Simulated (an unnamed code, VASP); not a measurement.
# MgO: VASP beside the unnamed code

```
CELL_PARAMETERS angstrom
0.00000 2.28755 2.28755
2.28755 0.00000 2.28755
2.28755 2.28755 0.00000
ATOMIC_POSITIONS crystal
Mg 0.00000 0.00000 0.00000
O 0.75000 0.75000 0.75000
```

Alike in both runs: task relaxation of cell and atoms; functional PBEsol; k mesh 8 × 8 × 8; occupations gaussian, width 0.02 eV; no spin polarisation.

|  | VASP | unnamed code |
| --- | --- | --- |
| version | VASP 6.6.1 | unnamed code |
| potentials or method | VASP PAW PBE potentials, release 64 (Mg, O), cutoff 600 eV | scalar-relativistic, plane waves, PAW |
| valence electrons in the cell | 8 | 16 |

|  | VASP | unnamed code | unnamed code less VASP |
| --- | --- | --- | --- |
| gap on the k mesh at the Fermi level, each at its own relaxed structure (eV) | 3.51 | 3.49 | -0.023 |
| relaxed volume (Å³/atom) | 11.93 | 11.97 | +0.043 |
| relaxed cell length with the largest relative difference (Å) | 3.231 | 3.235 | +0.0038 |

VASP's potentials were made for PBE, not for PBEsol. VASP's potentials hold 8 valence electrons a cell and the unnamed code's 16, so a difference there can come from the potentials and not from the codes.

Cost of the runs:

- unnamed code: 1.2 s of wall time on 1 thread of an Intel Xeon 6975P-C (Granite Rapids), started by `dft run input.yaml --threads 1 --pin off --max-ram 2560MiB --backend cpu --events-out ev --progress --plain --runs-dir out`.

Each run was timed once on a host shared with other jobs, which can slow it. The unnamed code's time covers its whole relaxation, of 2 steps. The unnamed code was a development build. These times show the scale of the cost.
